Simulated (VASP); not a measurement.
Set up this calculation in VASP 6.6.1, as the native input.

```yaml
Task: single point
Functional: PBE
Potentials_or_basis: VASP PAW PBE potentials, release 64 (Mn_sv, F)
Cutoff: 700 eV
k_mesh: 3 × 3 × 4
Occupations: gaussian, width 0.05 eV
Spin: collinear spin, antiferromagnetic start
Starting_moments: "[5.0, -5.0, 0.0, 0.0, 0.0, 0.0] μB"
Hubbard_terms: Mn d U = 3.9 eV
Dipole_correction: no
Further_INCAR_settings: ALGO = Normal; EDIFF = 1e-06; NBANDS = 42
```

The structure of MnF2 lies in POSCAR:

```
MnF2
1.0
    4.9840532852      0.0000000000      0.0000000000
    0.0000000000      4.9840532852      0.0000000000
    0.0000000000      0.0000000000      3.3653698027
Mn F
2 4
Direct
    0.0000000000      0.0000000000      0.0000000000
    0.5000000000      0.5000000000      0.5000000000
    0.3053591869      0.3053591869      0.0000000000
    0.1946408131      0.8053591869      0.5000000000
    0.6946408131      0.6946408131      0.0000000000
    0.8053591869      0.1946408131      0.5000000000
```

These files were run (other wordings do the same):

INCAR

```
PREC = Accurate
ENCUT = 700
EDIFF = 1E-6
ISMEAR = 0
SIGMA = 0.05
LREAL = F
LASPH = T
NELM = 200
ALGO = Normal
ISIF = 2
LWAVE = F
LCHARG = F
ISPIN = 2
MAGMOM = 5 -5 0 0 0 0
LORBIT = 11
LMAXMIX = 4
LDAU = T
LDAUTYPE = 2
LDAUL = 2 -1
LDAUU = 3.9 0
LDAUJ = 0 0
LDAUPRINT = 1
GGA = PE
NBANDS = 42
GGA_COMPAT = F
```

KPOINTS

```
Automatic mesh
0
Gamma
  3 3 4
```

Potentials or basis: VASP PAW PBE potentials, release 64 (Mn_sv, F).

Command:

```console
$ cat potpaw_PBE.64/Mn_sv/POTCAR potpaw_PBE.64/F/POTCAR > POTCAR
$ mpirun -np 1 vasp_std > vasp.out
```

Results of the run:

- Pressure: -2.0 GPa
- Largest force: 0.007 eV/Å
- Band gap on the k mesh: 3.46 eV (least direct gap 3.49 eV)
- Net moment: 0.00 μB per cell
- Site moments: Mn +4.57, -4.57; F -0.02, +0.02 (each value once) μB
- Valence electrons inside the program's atomic spheres: Mn 12.82; F 6.10

Caveat: the k points lie up to 0.47 Å⁻¹ apart.

Run time: 70 s on 1 thread of AMD EPYC 9R45 96-Core Processor (Zen 5), on a shared host, peak memory 0.29 GiB.
